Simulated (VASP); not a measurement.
Wanted: the native input for a VASP 6.6.1 run.

* Task: single point
* Functional: PBE
* Potentials or basis: VASP PAW PBE potentials, release 64 (Mg, O, Sr_sv)
* Cutoff: 520 eV
* k mesh: 8 × 8 × 8
* Occupations: gaussian, width 0.01 eV
* Spin: no spin polarisation
* Dipole correction: no
* Further INCAR settings: ALGO = Normal; EDIFF = 1e-07; NBANDS = 25

The structure of SrMg2O3 lies in POSCAR:

```
SrMg2O3
1.0
   -1.6810465803      1.6810465803      6.8340642523
    1.6810465803     -1.6810465803      6.8340642523
    1.6810465803      1.6810465803     -6.8340642523
Mg O Sr
2 3 1
Direct
    0.8250995662      0.8250995662      0.0000000000
    0.1749004338      0.1749004338      0.0000000000
    0.6785132757      0.6785132757      0.0000000000
    0.0000000000      0.0000000000      0.0000000000
    0.3214867243      0.3214867243      0.0000000000
    0.5000000000      0.5000000000      0.0000000000
```

The input as run:

INCAR

```
PREC     = Accurate       # precision mode
ENCUT    = 520            # plane-wave cutoff, eV
EDIFF    = 1E-7           # SCF threshold, eV
ISMEAR   = 0              # smearing method
SIGMA    = 0.01           # smearing width, eV
LREAL    = False          # projectors in reciprocal space
LASPH    = True           # aspherical terms in the spheres
NELM     = 80             # most SCF steps
ALGO     = Normal         # electronic algorithm
ISIF     = 2              # what is computed and relaxed
LWAVE    = False          # write WAVECAR
LCHARG   = True           # write CHGCAR
GGA      = PE             # functional
LELF     = True           # ELF
LVHAR    = True         
NBANDS   = 25             # bands
```

KPOINTS

```
regular mesh
0
Gamma
  8 8 8
```

Potentials or basis: VASP PAW PBE potentials, release 64 (Mg, O, Sr_sv).

The run is started by

```bash
$ cat potpaw_PBE.64/Mg/POTCAR potpaw_PBE.64/O/POTCAR potpaw_PBE.64/Sr_sv/POTCAR > POTCAR
$ mpirun -np 1 vasp_std > vasp.out
```

Results of the run:

| Item | Value |
| --- | --- |
| Pressure | 0.2 GPa |
| Largest force | 0.034 eV/Å |
| Band gap on the k mesh | 2.32 eV (least direct gap 2.43 eV) |

Wall time 5.9 min on 1 thread of Intel(R) Xeon(R) Platinum 8488C (Sapphire Rapids), on a shared host, peak memory 0.46 GiB.
